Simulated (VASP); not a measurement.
A run of VASP 6.6.1 is set up as follows.

INCAR

```
SYSTEM = BaGaSiCl
  PREC = Accurate
  ENCUT = 500
  EDIFF = 1E-7
  ISMEAR = 0
  SIGMA = 0.15
  LREAL = .FALSE.
  LASPH = .TRUE.
  NELM = 120
  ALGO = Normal
  ISIF = 3
  LWAVE = .FALSE.
  LCHARG = .FALSE.
  GGA = PE
  IBRION = 2
  NSW = 36
  EDIFFG = -0.08
  GGA_COMPAT = .FALSE.
  NELMIN = 4
```

The input KPOINTS:

```
Automatic mesh
0
G
  4 3 2
  0 0 0
```

File POSCAR:

```
BaGaSiCl
1.0
    3.9954873700      0.0000000000      0.0000000000
    0.0000000000      4.4753742400      0.0000000000
    0.0000000000      0.0000000000      6.6015282500
Ba Ga Si Cl
1 1 1 1
Direct
    0.0000000000      0.0000000000      0.5000000000
    0.5000000000      0.0000000000      0.0000000000
    0.0000000000      0.5000000000      0.0000000000
    0.0000000000      0.0000000000      0.0000000000
```

Potentials or basis: VASP PAW PBE potentials, release 64 (Ba_sv, Ga_d, Si, Cl).

Launch:

```console
$ cat potpaw_PBE.64/Ba_sv/POTCAR potpaw_PBE.64/Ga_d/POTCAR potpaw_PBE.64/Si/POTCAR potpaw_PBE.64/Cl/POTCAR > POTCAR
$ mpirun -np 1 vasp_std > vasp.out
```

Task: What does it give for the space group after relaxing (to 0.1 Å)?

Result: Pmmm (No. 47).

Task: Predict the band gap on the k mesh.

Result: Zero (bands 17 and 18 overlap by 0.77 eV).

Step by step:
| step | energy change (eV) | largest force (eV/Å) | pressure (GPa) | volume (Å³) |
| --- | --- | --- | --- | --- |
| 1 | 0.0000 | 0.0000 | 14.96 | 118.04 |
| 2 | -4.0796 | 0.0000 | -1.06 | 166.28 |
| 3 | -4.0993 | 0.0000 | -1.31 | 168.95 |
| 4 | -4.1061 | 0.0000 | -1.71 | 174.32 |
| 5 | -4.1083 | 0.0000 | -1.57 | 172.22 |
| 6 | -4.2157 | 0.0000 | -0.39 | 162.67 |
| 7 | -4.2189 | 0.0000 | -0.11 | 160.94 |
| 8 | -4.2189 | 0.0000 | -0.07 | 160.72 |
| 9 | -4.2222 | 0.0000 | 0.00 | 159.90 |

Caveat: the k points lie up to 0.53 Å⁻¹ apart in the final cell, too coarse for converged energies and pressures of a metal; the volume moved by over 15 % at a fixed basis, so the end points are rough; spin-orbit coupling is left out, which moves the levels of the heavy elements.

Timing: the PBE cell relaxation behind this (4 atoms in its input) took 3.2 min of wall time on one MPI rank of Intel Xeon (Emerald Rapids). The host was shared with other jobs.
